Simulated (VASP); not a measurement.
Crystal: Sr.

```
Sr
1.0
     4.30253    0.00000    0.00000
     2.15127    3.72610    0.00000
     2.15127    1.24203    3.51300
Sr
1
Direct
  0.00000 0.00000 0.00000
```

```yaml
Program: VASP 6.6.1
Task: relaxation of cell and atoms
Functional: LDA
Potentials_or_basis: VASP PAW LDA potentials, release 64 (Sr_sv)
Cutoff: 500 eV
k_mesh: 6 × 6 × 6
Occupations: gaussian, width 0.02 eV
Spin: no spin polarisation
```

At the start: pressure -1.5 GPa; volume 56.32 Å³/atom.

How do energy, volume and symmetry change on relaxing?

Over 3 steps the energy falls by 36.3 meV/atom and the volume is 49.65 Å³/atom (-11.8 %); space group Fm-3m (No. 225, to 0.1 Å) before and after.

The path:
| step | energy change (eV) | largest force (eV/Å) | pressure (GPa) | volume (Å³) |
| --- | --- | --- | --- | --- |
| 1 | 0.0000 | 0.0000 | -1.52 | 56.32 |
| 2 | -0.0303 | 0.0000 | -0.70 | 52.06 |
| 3 | -0.0363 | 0.0000 | -0.08 | 49.65 |

Final structure:
```
Sr
1.0
     4.12543    0.00000    0.00000
     2.06272    3.57273    0.00000
     2.06272    1.19091    3.36840
Sr
1
Direct
  0.00000 0.00000 0.00000
```

Run time: the LDA cell relaxation behind this took 29 s (wall time) on one MPI rank of Intel Xeon 8259CL. Command: `mpirun -np 1 vasp_std > vasp.out`. The host was shared with other jobs, which can slow a run.
